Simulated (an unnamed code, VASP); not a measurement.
**CsSnI3 in VASP and in the unnamed code**

```xyz
5
Lattice="6.0318 0.0000 0.0000 0.0000 6.0318 0.0000 0.0000 0.0000 6.0318" Properties=species:S:1:pos:R:3 pbc="T T T"
Cs    0.0000    0.0000    0.0000
Sn    3.0159    3.0159    3.0159
I     0.0000    3.0159    3.0159
I     3.0159    0.0000    3.0159
I     3.0159    3.0159    0.0000
```

Change from the starting cell: equal strain along all axes, cell held, atoms relaxed: -4.0 %.

Alike in both runs: task single point; functional PBE; k mesh 6 × 6 × 6; occupations gaussian, width 0.02 eV; no spin polarisation.

|  | VASP | unnamed code |
| --- | --- | --- |
| version | VASP 6.6.1 | unnamed code |
| potentials or method | VASP PAW PBE potentials, release 64 (Cs_sv, Sn_d, I) | scalar-relativistic, plane waves, PAW |
| plane-wave cutoff (eV) | 520 | 420 |
| valence electrons in the cell | 44 | 74 |

|  | VASP | unnamed code | unnamed code less VASP |
| --- | --- | --- | --- |
| gap on the k mesh at the Fermi level (eV) | none | none | - |
| pressure (GPa) | 2.5 | 2.5 | 0.00 |

A gap of «none» marks a metal or a gap that the smearing closes. The functional is the same, so the differences come from potentials, cutoffs and numerics. VASP's potentials hold 44 valence electrons a cell and the unnamed code's 74, so a difference there can come from the potentials and not from the codes.

Neither program's run includes spin-orbit coupling.

Run times:

|  | VASP | unnamed code |
| --- | --- | --- |
| wall time | not given | 9.1 s |
| run on | 1 core | 1 thread |
| processor | Intel Xeon 6975P-C (Granite Rapids) | Arm Neoverse V2 |
| launch command | `mpirun -np 1 vasp_std > vasp.out` | `dft run input.yaml --threads 1 --pin off --max-ram 2560MiB --backend cpu --events-out ev --progress --plain --runs-dir out` |

Each time is that of a single run on a host shared with other jobs, which can slow it. A run may also have computed things that aren't shown. The unnamed code was a development build.
